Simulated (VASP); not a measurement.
Runs of VASP 6.6.1 on YCoO3. Symmetry: Pm-3m, No. 221, cubic system. The conventional cell has a = 3.786 Å, b = 3.786 Å, c = 3.786 Å, α = 90.00°, β = 90.00°, γ = 90.00°. Within 3.5 Å of Y (site symmetry m-3m) lie 12 O at 2.68 Å and 8 Co at 3.28 Å. Within 2.5 Å of Co (site symmetry m-3m) lie 6 O at 1.89 Å. O (site symmetry 4/mmm) has 2 Co at 1.89 Å within 2.5 Å. 

| k mesh | gap on the mesh (eV) | pressure (GPa) | moment (μB) |
| --- | --- | --- | --- |
| 3 × 3 × 3 | none | (a) | 1.48 |
| 5 × 5 × 5 | none | (b) | 1.08 |
| 2 × 2 × 2 | none | (c) | 2.00 |
| 4 × 4 × 4 | none | -14.5 | 1.25 |

Alike in all rows: task single point; level PBEsol; potentials or basis VASP PAW PBE potentials, release 64 (Y_sv, Co, O); spin collinear, ferromagnetic start; cell as given; cutoff (eV) 600; smearing fermi-dirac 0.05 eV.

**Question.** Fill in the values left out.

**Answer.** (a) -13.3; (b) -14.8; (c) -10.3.

Caveats: some runs use coarse meshes; the PAW data sets were made with another functional, which shifts forces and pressure a little; a cell with one magnetic atom can't hold antiferromagnetic order, which such compounds often take; semilocal functionals often make such compounds metallic where correlation or magnetic order opens a gap, which also shifts bond lengths; the cell stands under tension (at least some runs).

A k mesh can miss the band edges, and the runs leave out spin-orbit coupling on Y.

A gap of «none» marks levels without a gap at the run's occupations.

Time and hardware: 4 timed runs behind this (PBEsol single point; inputs of 5 atoms) needed 15 to 24 s of wall time each, on one MPI rank of Intel Xeon 6975P-C (Granite Rapids). Launch command: `mpirun -np 1 vasp_std > vasp.out`. The hosts were shared, so the times are rough.
